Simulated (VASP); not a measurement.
Ga: elastic constants with PBEsol

The system is Ga.

```
Ga
1.0
    -1.38440    1.38440    2.31122
     1.38440   -1.38440    2.31122
     1.38440    1.38440   -2.31122
Ga
1
Direct
  0.00000 0.00000 0.00000
```

* Program: VASP 6.6.1
* Task: elastic constants
* Functional: PBEsol
* Potentials or basis: VASP PAW PBE potentials, release 64 (Ga_d)
* Cutoff: 600 eV
* k mesh: 10 × 10 × 10
* Occupations: fermi-dirac, width 0.05 eV
* Spin: no spin polarisation
* Dipole correction: no
* Ions in elastic constants: relaxed
* Further INCAR settings: ALGO = Normal; EDIFF = 1e-08; NBANDS = 12; IBRION = 6; POTIM = 0.015; NSW = 1; ISIF = 3

```yaml
Voigt_bulk_modulus: 62 GPa
```

Elastic tensor in Voigt notation (GPa, in the Cartesian axes of the cell as first typed):
```
 96  75  31   0   0   0
 75  96  31   0   0   0
 31  31  94   0   0   0
  0   0   0 -37   0   0
  0   0   0   0 -37   0
  0   0   0   0   0  -9
```

Clamped-ion elastic tensor (GPa):
```
 96  75  31   0   0   0
 75  96  31   0   0   0
 31  31  94   0   0   0
  0   0   0 -37   0   0
  0   0   0   0 -37   0
  0   0   0   0   0  -9
```

Run time: 3.5 min on 1 thread of Intel(R) Xeon(R) Platinum 8488C (Sapphire Rapids), with other jobs on the host, peak memory 0.26 GiB.

Note on the elastic constants: the pressures along x, y and z are 1.4, 1.4 and −2.3 GPa, from the first "in kB" line of OUTCAR. By the convention of its IBRION = 6 tables, VASP leaves the pressure out of the nine constants of the upper-left block (C11, C12, …, C33). The slopes of stress against strain, which give the moduli and decide stability, include it. So each of those nine had the mean of the pressures along its two axes added, and the others, such as C44, are unchanged. For a stress that isn't hydrostatic this is approximate, and the constants may still be off by about 3.6 GPa. That makes C11 96 GPa in place of 95.

Caveat: the elastic tensor has a negative eigenvalue, so either the cell is unstable as it stands or the mesh is too thin; the PAW data sets were made with another functional, which shifts forces and pressure a little.
